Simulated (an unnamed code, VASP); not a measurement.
## Two plane-wave programs on ScInS3

File INCAR:

```
PREC     = Accurate       # precision mode
ENCUT    = 600            # plane-wave cutoff, eV
EDIFF    = 1E-6           # SCF threshold, eV
ISMEAR   = 0              # smearing method
SIGMA    = 0.1            # smearing width, eV
LREAL    = F              # projectors in reciprocal space
LASPH    = T              # aspherical terms in the spheres
NELM     = 100            # most SCF steps
ALGO     = Normal         # electronic algorithm
ISIF     = 3              # what is computed and relaxed
LWAVE    = F              # write WAVECAR
LCHARG   = F              # write CHGCAR
GGA      = PE             # functional
IBRION   = 2              # ionic algorithm
NSW      = 90             # ionic steps
EDIFFG   = -0.04          # ionic threshold
```

File KPOINTS:

```
Automatic mesh
0
Gamma
  4 4 4
```

The input POSCAR:

```
ScInS3
1.0
   -2.9340907500      3.3945729400      3.4373556200
    2.9340907500     -3.3945729400      3.4373556200
    2.9340907500      3.3945729400     -3.4373556200
Sc In S
1 1 3
Direct
    0.5000000000      0.5000000000      0.0000000000
    0.0000000000      0.0000000000      0.0000000000
    0.6373730100      0.0000000000      0.6373730100
    0.3626269900      0.0000000000      0.3626269900
    0.0000000000      0.5000000000      0.5000000000
```

Input for the unnamed code:

```yaml
crystal:
  lattice:
    - [-2.93409075, 3.39457294, 3.43735562]
    - [2.93409075, -3.39457294, 3.43735562]
    - [2.93409075, 3.39457294, -3.43735562]
  atoms:
    - { symbol: Sc, position: [0.5, 0.5, 0.0] }
    - { symbol: In, position: [0.0, 0.0, 0.0] }
    - { symbol: S, position: [0.63737301, 0.0, 0.63737301] }
    - { symbol: S, position: [0.36262699, 0.0, 0.36262699] }
    - { symbol: S, position: [0.0, 0.5, 0.5] }
basis:
  ecutwfc: 420
kpoints:
  mp_grid: { grid: [4, 4, 4] }
hamiltonian:
  xc: pbe
scf:
  occupations: { method: gaussian, width: 0.1 }
  lower_state_search: "off"
output:
  forces: true
  stress: true
  eigenvalues: true
relax:
  adjacent_minimum: "off"
  f_tol: 0.04
  max_steps: 70
  cell: { stress_tol: 0.4 }
```

Alike in both runs: task relaxation of cell and atoms; functional PBE; k mesh 4 × 4 × 4; occupations gaussian, width 0.1 eV; no spin polarisation.

```csv
,VASP,unnamed code
version,VASP 6.6.1,unnamed code
potentials or method,"VASP PAW PBE potentials, release 64 (Sc_sv, In_d, S)","scalar-relativistic, plane waves, PAW"
plane-wave cutoff (eV),600,420
valence electrons in the cell,42,42
```

```tsv
	VASP	unnamed code	unnamed code less VASP
gap on the k mesh at the Fermi level, each at its own relaxed structure (eV)	0.14	0.14	+0.006
relaxed volume (Å³/atom)	35.90	34.98	-0.916
relaxed length of the cell vector where the two differ most in proportion (Å)	6.725	6.638	-0.0868
```

Noted on VASP's run: the volume moved by over 15 %.

Run times:

|  | unnamed code | VASP |
| --- | --- | --- |
| wall time | 165 s | not given |
| run on | 1 thread | 1 core |
| processor | Intel Xeon at 2.5 GHz (Skylake/Cascade Lake) | Intel Xeon Platinum 8259CL (Skylake/Cascade Lake) |
| launch command | `dft run input.yaml --threads 1 --pin off --max-ram 2560MiB --backend cpu --events-out ev --progress --plain --runs-dir out` | `mpirun -np 1 vasp_std > vasp.out` |

Each time is that of a single run on a shared host, so it is rough. The unnamed code's time covers its whole relaxation, of 16 steps. The unnamed code was a development build.
